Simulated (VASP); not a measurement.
# AlP: single point with PBE

AlP:

```xyz
2
Lattice="0.0000 2.7393 2.7393 2.7393 0.0000 2.7393 2.7393 2.7393 0.0000" Properties=species:S:1:pos:R:3 pbc="T T T"
Al    0.0000    0.0000    0.0000
P     1.3696    1.3696    1.3696
```

```yaml
Program: VASP 6.6.1
Task: single point
Functional: PBE
Potentials_or_basis: VASP PAW PBE potentials, release 64 (Al, P)
Cutoff: 500 eV
k_mesh: 4 × 4 × 4
Occupations: gaussian, width 0.01 eV
Spin: no spin polarisation
```

```yaml
Pressure: 1.7 GPa
Band_gap_on_the_k_mesh: 1.58 eV, indirect (least direct gap 3.21 eV)
```

Levels at points of the mesh, in eV from the valence-band top:
| k point | band 1 | band 2 | band 3 | band 4 | band 5 | band 6 | band 7 | band 8 | band 9 |
| --- | --- | --- | --- | --- | --- | --- | --- | --- | --- |
| (0.00, 0.00, 0.00) | -11.45 | 0.00 | 0.00 | 0.00 | 3.21 | 4.52 | 4.52 | 4.52 | 8.80 |
| (0.50, 0.00, 0.00) | -9.79 | -5.50 | -0.76 | -0.76 | 2.76 | 4.79 | 4.79 | 8.23 | 11.48 |
| (0.50, 0.50, 0.00) | -9.13 | -5.29 | -2.09 | -2.09 | 1.58 | 2.45 | 10.97 | 10.97 | 11.96 |

It took 5 s on 1 thread of Intel Xeon 8259CL, with other jobs on the host, peak memory 0.15 GiB.

Caveat: the k points lie up to 0.50 Å⁻¹ apart. PBE gaps usually lie below the measured ones, often by a third to a half.
